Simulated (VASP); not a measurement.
ZrSe2: single point with PBE+D4

The system is ZrSe2, a slab with vacuum.

```xyz
3
Lattice="3.7917 0.0000 0.0000 -1.8958 3.2837 0.0000 0.0000 0.0000 24.5400" Properties=species:S:1:pos:R:3 pbc="T T T"
Se    1.8958    1.0946   14.0802
Se    0.0000    2.1891   17.2310
Zr    0.0000    0.0000   15.6553
```

```
Program                : VASP 6.6.1
Task                   : single point
Functional             : PBE
Dispersion             : D4
Potentials or basis    : VASP PAW PBE potentials, release 64 (Se, Zr_sv)
Cutoff                 : 400 eV
k mesh                 : 12 × 12 × 1
Occupations            : gaussian, width 0.04 eV
Spin                   : no spin polarisation
Dipole correction      : yes
Further INCAR settings : ALGO = Normal; EDIFF = 1e-06; NBANDS = 19; NELMDL = -8
```

```
Largest force                          : 0.024 eV/Å
Band gap on the k mesh                 : 0.51 eV (least direct gap 1.13 eV)
Dispersion energy per atom             : -0.222 eV
Ionisation potential of the upper face : 5.62 eV
```

Forces in eV/Å, atoms in the order of the input:
```
Se   0.000  0.000 -0.024
Se   0.000  0.000  0.020
Zr   0.000  0.000  0.004
```

Levels at points of the mesh, in eV from the valence-band top:
```csv
k point,band 8,band 9,band 10,band 11,band 12,band 13,band 14,band 15,band 16,band 17
"(0.00, 0.00, 0.00)",-2.51,-2.51,-1.12,0.00,0.00,1.13,1.13,1.73,4.52,4.53
"(0.50, 0.00, 0.00)",-3.14,-2.52,-2.44,-1.48,-1.05,0.51,2.60,2.96,4.79,5.31
```

Wall time 110 s on 1 thread of Intel Xeon 8481C, with other jobs on the host, peak memory 0.36 GiB.

Caveat: semilocal functionals underestimate gaps, and a narrow one can read as zero.
